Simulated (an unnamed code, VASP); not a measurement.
## Pb in VASP and in the unnamed code

```xyz
2
Lattice="3.3904 0.0000 0.0000 -1.6952 2.9362 0.0000 0.0000 0.0000 5.5671" Properties=species:S:1:pos:R:3 pbc="T T T"
Pb    0.0000    1.9574    1.3918
Pb    1.6952    0.9787    4.1753
```

Alike in both runs: task single point; functional LDA; k mesh 12 × 12 × 7; occupations fermi-dirac, width 0.1 eV; no spin polarisation.

|  | VASP | unnamed code |
| --- | --- | --- |
| version | VASP 6.6.1 | unnamed code |
| potentials or method | VASP PAW LDA potentials, release 64 (Pb_d), cutoff 520 eV | plane waves (420 eV) with PAW, scalar-relativistic |
| valence electrons in the cell | 28 | 28 |

|  | VASP | unnamed code | unnamed code less VASP |
| --- | --- | --- | --- |
| pressure (GPa) | 2.7 | 2.6 | -0.08 |

LDA's correlation is that of Perdew and Zunger in VASP and of Perdew and Wang (1992) in the unnamed code.

Neither program's run includes spin-orbit coupling.
